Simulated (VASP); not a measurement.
Wanted: the native input for a VASP 6.6.1 run.

* Task: single point
* Functional: PBE
* Potentials or basis: VASP PAW PBE potentials, release 64 (Ti_sv, H)
* Cutoff: 520 eV
* k mesh: 4 × 3 × 5
* Occupations: fermi-dirac, width 0.15 eV
* Spin: no spin polarisation
* Dipole correction: no
* Further INCAR settings: ALGO = Normal; EDIFF = 1e-06; NBANDS = 84

The structure of Ti12H (a cell with a defect) lies in POSCAR:

```
Ti12H
1.0
    5.9000000000      0.0000000000      0.0000000000
   -4.4250000000      7.6643250000      0.0000000000
    0.0000000000      0.0000000000      4.6846000000
Ti H
12 1
Direct
    0.0010095060      0.0016354995     -0.0038186825
    0.1670159369      0.2222228311      0.5007650600
   -0.0022111786      0.3318203495      0.0018712377
    0.1625465239      0.5495890375      0.4949852709
   -0.0129154699      0.6619549667      0.0016675917
    0.1638344192      0.8924158357      0.4923370192
    0.5050625690      0.0070730299     -0.0006965376
    0.6676453476      0.2239214804      0.5023333903
    0.5013686508      0.3342029468      0.0074405499
    0.6641281891      0.5524841392      0.5028066430
    0.5057599552      0.6624272849      0.0014443069
    0.6749028246      0.8926555176      0.4922644409
    0.3333518064      0.7776222955      0.6489625582
```

These files were run (other wordings do the same):

INCAR

```
SYSTEM = Ti12H
PREC     = Accurate       ! precision mode
ENCUT    = 520            ! plane-wave cutoff, eV
EDIFF    = 1E-6           ! SCF threshold, eV
ISMEAR   = -1             ! smearing method
SIGMA    = 0.15           ! smearing width, eV
LREAL    = .False.        ! projectors in reciprocal space
LASPH    = .True.         ! aspherical terms in the spheres
NELM     = 100            ! most SCF steps
ALGO     = Normal         ! electronic algorithm
ISIF     = 2              ! what is computed and relaxed
LWAVE    = .False.        ! write WAVECAR
LCHARG   = .False.        ! write CHGCAR
GGA      = PE             ! functional
NBANDS   = 84             ! bands
```

KPOINTS

```
regular mesh
0
Gamma
  4 3 5
  0 0 0
```

Potentials or basis: VASP PAW PBE potentials, release 64 (Ti_sv, H).

Command:

```bash
$ cat potpaw_PBE.64/Ti_sv/POTCAR potpaw_PBE.64/H/POTCAR > POTCAR
$ mpirun -np 1 vasp_std > vasp.out
```

It gave:

```json
{"Pressure": "-0.1 GPa", "Largest force": "0.883 eV/Å"}
```

Run time: 25 min on 1 thread of Intel(R) Xeon(R) Platinum 8259CL CPU @ 2.50GHz (Skylake/Cascade Lake), on a shared host, peak memory 0.57 GiB.
